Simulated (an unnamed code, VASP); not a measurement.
# GaN: VASP beside the unnamed code

Contents of INCAR:

```
PREC = Accurate
ENCUT = 520
EDIFF = 1E-7
ISMEAR = -1
SIGMA = 0.02
LREAL = F
LASPH = T
NELM = 80
ALGO = Normal
ISIF = 2
LWAVE = F
LCHARG = F
LDIPOL = T
IDIPOL = 3
DIPOL = 0.5 0.5 0.500
GGA = PE
IBRION = 2
NSW = 60
EDIFFG = -0.01
KPAR = 4
```

Contents of KPOINTS:

```
Automatic mesh
0
Gamma
  8 6 1
```

Contents of POSCAR:

```
GaN
1.0
    3.2162655405      0.0000000000      0.0000000000
    0.0000000000      4.5484863476      0.0000000000
    0.0000000000      0.0000000000     20.8244000000
Ga N
4 4
Direct
    0.0000000000      0.8750000000      0.3841647704
    0.5000000000      0.3750000000      0.4613882565
    0.0000000000      0.8750000000      0.5386117430
    0.5000000000      0.3750000000      0.6158352296
    0.5000000000      0.6250000000      0.3841647704
    0.0000000000      0.1250000000      0.4613882565
    0.5000000000      0.6250000000      0.5386117430
    0.0000000000      0.1250000000      0.6158352296
```

Input for the unnamed code:

```yaml
crystal:
  lattice:
    - [3.2162655405, 0.0, 0.0]
    - [0.0, 4.5484863476, 0.0]
    - [0.0, 0.0, 20.8244]
  atoms:
    - { symbol: Ga, position: [0.0, 0.875, 0.3841647704] }
    - { symbol: "N", position: [0.5, 0.625, 0.3841647704] }
    - { symbol: Ga, position: [0.5, 0.375, 0.4613882565] }
    - { symbol: "N", position: [0.0, 0.125, 0.4613882565] }
    - { symbol: Ga, position: [0.0, 0.875, 0.538611743] }
    - { symbol: "N", position: [0.5, 0.625, 0.538611743] }
    - { symbol: Ga, position: [0.5, 0.375, 0.6158352296] }
    - { symbol: "N", position: [0.0, 0.125, 0.6158352296] }
kpoints:
  mp_grid: { grid: [8, 6, 1] }
scf:
  occupations: { method: fermi_dirac, width: 0.02 }
hamiltonian:
  xc: pbe
  pseudopotentials: { kind: paw }
output:
  forces: true
  stress: true
  eigenvalues: true
  write_density: true
  write_potential: true
  elf: true
  volumetric_format: npy
relax:
  f_tol: 0.01
  max_steps: 40
efield:
  axis: 3
  amplitude: 0
  dipole_correction: true
```

Alike in both runs: task relaxation of the atoms; functional PBE; k mesh 8 × 6 × 1; occupations fermi-dirac, width 0.02 eV; no spin polarisation.

|  | VASP | unnamed code |
| --- | --- | --- |
| version | VASP 6.6.1 | unnamed code |
| potentials or method | VASP PAW PBE potentials, release 64 (Ga_d, N) | PAW with the unnamed code's default frozen-core files, scalar-relativistic |
| plane-wave cutoff (eV) | 520 | 420 |
| valence electrons in the cell | 72 | 72 |

|  | VASP | unnamed code | unnamed code less VASP |
| --- | --- | --- | --- |
| gap on the k mesh at the Fermi level, each at its own relaxed structure (eV) | 1.53 | 1.53 | +0.005 |

The unnamed code's warnings: stress scf threshold loose, xc potential rough in thin density.

Run times:

|  | VASP | unnamed code |
| --- | --- | --- |
| wall time | not given | 81 s |
| run on | 4 cores (one MPI rank each) | 3 threads |
| processor | AMD EPYC 7R13 (Zen 3) | Arm Neoverse V1 |
| launch command | `mpirun -np 4 vasp_std > vasp.out` | `dft run input.yaml --threads 3 --pin off --max-ram 8192MiB --backend cpu --events-out ev --progress --plain --runs-dir out` |

Each run was timed once on a host shared with other jobs, which can slow it. The unnamed code's time covers its whole relaxation, of 7 steps. The unnamed code was a development build.
